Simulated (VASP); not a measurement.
# MgS (Fm-3m) in VASP: single point with PBE

Aim: the single point of MgS with PBE.

All numbers are computed with VASP 6.6.1; they aren't measurements. Logs are shortened: lines on timing, memory, paths and dates and some standing lists are left out, and cuts for length are marked.

## (1) The cell of the first run

Symmetry: Fm-3m, No. 225, cubic system. Conventional cell: a = 5.230 Å, b = 5.230 Å, c = 5.230 Å, α = 90.00°, β = 90.00°, γ = 90.00°. Within 3.4 Å of Mg (site symmetry m-3m) lie 6 S at 2.61 Å. S (site symmetry m-3m) has 6 Mg at 2.61 Å within 3.4 Å.

## (2) Single point, PBE

Contents of INCAR:

```
SYSTEM = MgS
PREC = Accurate
ENCUT = 600
EDIFF = 1E-6
ISMEAR = 0
SIGMA = 0.1
LREAL = .False.
LASPH = .True.
NELM = 120
ALGO = Normal
ISIF = 2
LWAVE = .False.
LCHARG = .False.
GGA = PE
NBANDS = 16
GGA_COMPAT = .False.
```

Contents of KPOINTS:

```
regular mesh
0
Gamma
  6 6 4
  0 0 0
```

Contents of POSCAR:

```
MgS
1.0
    3.6978439527      0.0000000000      0.0000000000
    0.0000000000      3.6978439527      0.0000000000
    0.0000000000      0.0000000000      5.2295410514
Mg S
2 2
Direct
    0.0000000000      0.0000000000      0.0000000000
    0.5000000000      0.5000000000      0.5000000000
    0.5000000000      0.5000000000      0.0000000000
    0.0000000000      0.0000000000      0.5000000000
```

Potentials or basis: VASP PAW PBE potentials, release 64 (Mg, S).

The run is started by

```bash
$ cat potpaw_PBE.64/Mg/POTCAR potpaw_PBE.64/S/POTCAR > POTCAR
$ mpirun -np 1 vasp_std > vasp.out
```

OUTCAR:

```text
SYSTEM = MgS
   PREC = Accurate
   ENCUT = 600
   EDIFF = 1E-6
   ISMEAR = 0
   LREAL = .False.
   LASPH = .True.
   NELM = 120
   ISIF = 2
   GGA = PE

 ion  position               nearest neighbor table
   1  0.000  0.000  0.000-   4 2.61   4 2.61   3 2.61   3 2.61   3 2.61   3 2.61
   2  0.500  0.500  0.500-   3 2.61   3 2.61   4 2.61   4 2.61   4 2.61   4 2.61
   3  0.500  0.500  0.000-   2 2.61   2 2.61   1 2.61   1 2.61   1 2.61   1 2.61
   4  0.000  0.000  0.500-   1 2.61   1 2.61   2 2.61   2 2.61   2 2.61   2 2.61

  LATTYP: Found a simple tetragonal cell.
 ALAT       =     3.6978439527
 C/A-ratio  =     1.4142135575

  Lattice vectors:

 A1 = (   3.6978439527,   0.0000000000,   0.0000000000)
 A2 = (   0.0000000000,   3.6978439527,   0.0000000000)
 A3 = (   0.0000000000,   0.0000000000,   5.2295410514)

Analysis of symmetry for initial positions (statically):
=====================================================================
 Subroutine PRICEL returns following result:

  LATTYP: Found a face centered cubic cell.
 ALAT       =     5.2295410604

  Lattice vectors:

 A1 = (  -1.8489219763,  -1.8489219763,  -2.6147705257)
 A2 = (   1.8489219763,  -1.8489219763,  -2.6147705257)
 A3 = (   0.0000000000,  -3.6978439527,   0.0000000000)

   2 primitive cells build up your supercell.

 Routine SETGRP: Setting up the symmetry group for a
 simple tetragonal supercell.

 Subroutine GETGRP returns: Found 16 space group operations
 (whereof 16 operations were pure point group operations)
 out of a pool of 16 trial point group operations.

The static configuration has the point symmetry D_4h.

Analysis of symmetry for dynamics (positions and initial velocities):
=====================================================================
 Subroutine PRICEL returns following result:

  LATTYP: Found a face centered cubic cell.
 ALAT       =     5.2295410604

  Lattice vectors:

 A1 = (  -1.8489219763,  -1.8489219763,  -2.6147705257)
 A2 = (   1.8489219763,  -1.8489219763,  -2.6147705257)
 A3 = (   0.0000000000,  -3.6978439527,   0.0000000000)

   2 primitive cells build up your supercell.

 Routine SETGRP: Setting up the symmetry group for a
 simple tetragonal supercell.

[... 101 lines left out ...]
   LASPH  =      T    aspherical Exc in radial PAW
   ENCUT  =  600.0 eV  44.10 Ry    6.64 a.u.   7.39  7.39 10.44*2*pi/ulx,y,z
   NELM   =    120;   NELMIN=  2; NELMDL= -5     # of ELM steps
   EDIFF  = 0.1E-05   stopping-criterion for ELM
   LREAL  =      F    real-space projection
   EDIFFG = 0.1E-04   stopping-criterion for IOM
   NSW    =      0    number of steps for IOM
   IBRION =     -1    ionic relax: 0-MD 1-quasi-New 2-CG
   NFREE  =      0    steps in history (QN), initial steepest desc. (CG)
   ISIF   =      2    stress and relaxation
   ISYM   =      2    0-nonsym 1-usesym 2-fastsym
   POTIM  = 0.5000    time-step for ionic-motion
   TEBEG  =    0.0;   TEEND  =   0.0 temperature during run
   PSTRESS=    0.0 pullay stress
   NELECT =      16.0000    total number of electrons
   NUPDOWN=      -1.0000    fix difference up-down
   EMIN   =  10.00;   EMAX   =-10.00  energy-range for DOS
   EFERMI =   0.00;   METHOD = LEGACY
   ISMEAR =     0;   SIGMA  =   0.10  broadening in eV -4-tet -1-fermi 0-gaus
   EFERMI_NEDOS =   21; number of points for ismear=-14 and -15
   IALGO  =     38    algorithm
   IMIX   =      4    mixing-type and parameters
     AMIX     =   0.40;   BMIX     =  1.00
     AMIX_MAG =   1.60;   BMIX_MAG =  1.00
  volume/ion in A,a.u.               =      17.88       120.64
  Fermi-wavevector in a.u.,A,eV,Ry     =   0.993866  1.878135 13.439427  0.987770
  Thomas-Fermi vector in A             =   2.125778
   LORBIT       =      0    0 simple, 1 ext, 2 COOP (PROOUT), +10 PAW based schemes
   GGA     = PE    functional components
   LHFCALC =     F    Hartree Fock is set to
   AEXX    =    0.0000 exact exchange contribution
   IVDW    =     0    specifies the selected vdW correction
   LEPSILON=     F    determine dielectric tensor
   LRPA    =     F    only Hartree local field effects (RPA)
 non-spin polarized calculation
 Gauss-broadening in eV      SIGMA  =   0.10
  energy-cutoff  :      600.00
  volume of cell :       71.51
 maximum number of plane-waves:      2429
 NGX is ok and might be reduce to    30

 number of electron      16.0000002 magnetization

 Free energy of the ion-electron system (eV)
  ---------------------------------------------------
  ext. energy  EPLUGINS =         0.00000000
  ---------------------------------------------------
  free energy    TOTEN  =       -17.00510513 eV

  energy without entropy =      -17.00510513  energy(sigma->0) =      -17.00510513

 E-fermi :   4.0624     XC(G=0):  -9.6260

 val. band max:        3.5922182845   @ k =   0.0000   0.0000   0.0000
 cond. band min:       6.3340770691   @ k =   0.5000   0.5000   0.0000
 fundamental gap:      2.7418587846
 Fermi energy:         4.0624282489

 k-point     1 :       0.0000    0.0000    0.0000
  band No.  band energies     occupation
      1      -8.9895      2.00000
      2      -7.3629      2.00000
      3      -0.5223      2.00000
      4       1.9435      2.00000
      5       1.9435      2.00000
      6       3.5921      2.00000
[... 433 lines left out ...]
      3      -1.1574      2.00000
      4      -1.1574      2.00000
      5       3.0200      2.00000
      6       3.0200      2.00000
[... 8 lines left out ...]
     15      13.5398      0.00000
     16      13.5398      0.00000

 [... further k-points ...]

------------------------ aborting loop because EDIFF is reached ----------------------------------------

  FORCE on cell =-STRESS in cart. coord.  units (eV):
  Direction    XX          YY          ZZ          XY          YZ          ZX
  --------------------------------------------------------------------------------------
  -------------------------------------------------------------------------------------
  Total       -0.1084170     -0.1084170     -0.1260429      0.0000000      0.0000000      0.0000000
  in kB       -2.4291100     -2.4291100     -2.8240226      0.0000000      0.0000000      0.0000000
  external PRESSURE =      -2.5607475 kB  Pullay stress =       0.0000000 kB

 VOLUME and BASIS-vectors are now :
 -----------------------------------------------------------------------------
  energy-cutoff  :      600.00
  volume of cell :       71.51
      direct lattice vectors                 reciprocal lattice vectors
     3.697843953  0.000000000  0.000000000     0.270427853  0.000000000  0.000000000
     0.000000000  3.697843953  0.000000000     0.000000000  0.270427853  0.000000000
     0.000000000  0.000000000  5.229541051     0.000000000  0.000000000  0.191221369

 POSITION                                       TOTAL-FORCE (eV/Angst)
 -----------------------------------------------------------------------------------
      0.00000      0.00000      0.00000        -0.000000     -0.000000     -0.000000
      1.84892      1.84892      2.61477         0.000000      0.000000      0.000000
      1.84892      1.84892      0.00000         0.000000      0.000000      0.000000
      0.00000      0.00000      2.61477        -0.000000     -0.000000     -0.000000
 -----------------------------------------------------------------------------------
    total drift:                                0.000000      0.000000      0.000000

  FREE ENERGIE OF THE ION-ELECTRON SYSTEM (eV)
  ---------------------------------------------------
  free  energy   TOTEN  =       -17.0051051323 eV

  energy  without entropy=      -17.0051051323  energy(sigma->0) =      -17.00510513
```

OSZICAR:

```text
N       E                     dE             d eps       ncg     rms          rms(c)
DAV:   1     0.658271816073E+02    0.65827E+02   -0.69373E+03   960   0.937E+02
DAV:   2    -0.122554748678E+02   -0.78083E+02   -0.70549E+02  1384   0.147E+02
DAV:   3    -0.177738881486E+02   -0.55184E+01   -0.54883E+01  1320   0.420E+01
DAV:   4    -0.178289777788E+02   -0.55090E-01   -0.55078E-01  1168   0.514E+00
DAV:   5    -0.178297684492E+02   -0.79067E-03   -0.79066E-03  1240   0.628E-01    0.615E+00
DAV:   6    -0.170853779756E+02    0.74439E+00   -0.10271E+00  1024   0.485E+00    0.462E+00
DAV:   7    -0.170056704637E+02    0.79708E-01   -0.35029E-01  1152   0.287E+00    0.310E+00
DAV:   8    -0.170063942687E+02   -0.72381E-03   -0.33336E-02  1136   0.115E+00    0.177E+00
DAV:   9    -0.170050599682E+02    0.13343E-02   -0.32158E-03  1040   0.389E-01    0.283E-01
DAV:  10    -0.170051176541E+02   -0.57686E-04   -0.58144E-04  1256   0.117E-01    0.445E-02
DAV:  11    -0.170051057489E+02    0.11905E-04   -0.48670E-05  1112   0.360E-02    0.420E-02
DAV:  12    -0.170051051323E+02    0.61664E-06   -0.35733E-06  1160   0.101E-02
   1 F= -.17005105E+02 E0= -.17005105E+02  d E =-.302434E-12
```

Wall time 38 s (1 thread of Intel Xeon 8481C, shared host); peak memory 0.2 GiB.

What came out:

* Free energy: -17.0051 eV
* Pressure: -0.3 GPa
* Band gap on the k mesh: 2.74 eV

Levels at points of the mesh, in eV from the valence-band top:
```csv
k point,band 5,band 6,band 7,band 8,band 9,band 10,band 11,band 12
"(0.00, 0.00, 0.00)",-1.65,0.00,0.00,0.00,2.74,3.59,4.44,7.96
"(0.50, 0.00, 0.00)",-2.28,-2.28,-0.61,-0.61,5.66,5.66,7.47,7.47
"(0.50, 0.50, 0.00)",-1.65,-1.65,-1.65,-1.65,2.74,2.74,4.44,4.44
"(0.00, 0.00, 0.50)",-0.95,-0.95,-0.95,-0.95,4.94,4.94,5.66,5.66
"(0.50, 0.00, 0.50)",-0.57,-0.57,-0.57,-0.57,4.53,4.53,6.89,6.89
"(0.50, 0.50, 0.50)",-3.16,-3.16,-2.32,-2.32,5.19,5.19,7.93,7.93
```
